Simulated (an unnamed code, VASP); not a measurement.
# MgBe2SO2 in VASP and in the unnamed code

```
CELL_PARAMETERS angstrom
2.98750 0.00000 0.00000
-1.49375 2.58725 0.00000
0.00000 0.00000 8.04222
ATOMIC_POSITIONS crystal
Mg 0.00000 0.00000 0.44997
Be 0.00000 0.00000 0.69194
Be 0.33333 0.66667 0.31070
S 0.66667 0.33333 0.99740
O 0.00000 0.00000 0.11834
O 0.33333 0.66667 0.87165
```

Change from the starting cell: species swapped into the Nb2CuCS2 type (P3m1, No. 156).

Alike in both runs: task relaxation of cell and atoms; functional PBE; k mesh 6 × 6 × 2; occupations gaussian, width 0.1 eV; no spin polarisation.

```csv
,VASP,unnamed code
version,VASP 6.6.1,unnamed code
potentials or method,"VASP PAW PBE potentials, release 64 (Mg, Be, S, O)","scalar-relativistic, plane waves, PAW"
plane-wave cutoff (eV),600,420
valence electrons in the cell,24,32
```

```csv
,VASP,unnamed code,unnamed code less VASP
"gap on the k mesh at the Fermi level, each at its own relaxed structure (eV)",none,none,-
relaxed volume (Å³/atom),11.86,12.98,+1.125
relaxed length of the cell vector where the two differ most in proportion (Å),11.037,12.078,+1.0419
```

A gap of «none» marks a metal or a gap that the smearing closes. One of these differences is far larger than is usual between the two programs; its cause wasn't traced. VASP's potentials hold 24 valence electrons a cell and the unnamed code's 32, so a difference there can come from the potentials and not from the codes.

The k mesh is coarse, so the values compare programs but aren't converged.

Run times:

|  | VASP | unnamed code |
| --- | --- | --- |
| wall time | not given | 38 s |
| run on | 1 core | 1 thread |
| processor | Intel Xeon Platinum 8559C (Emerald Rapids) | Intel Xeon 6975P-C (Granite Rapids) |
| launch command | `mpirun -np 1 vasp_std > vasp.out` | `dft run input.yaml --threads 1 --pin off --max-ram 2560MiB --backend cpu --events-out ev --progress --plain --runs-dir out` |

Each time is that of a single run on a host shared with other jobs, which can slow it. The unnamed code's time covers its whole relaxation, of 26 steps. The unnamed code was a development build. These times show the scale of the cost.
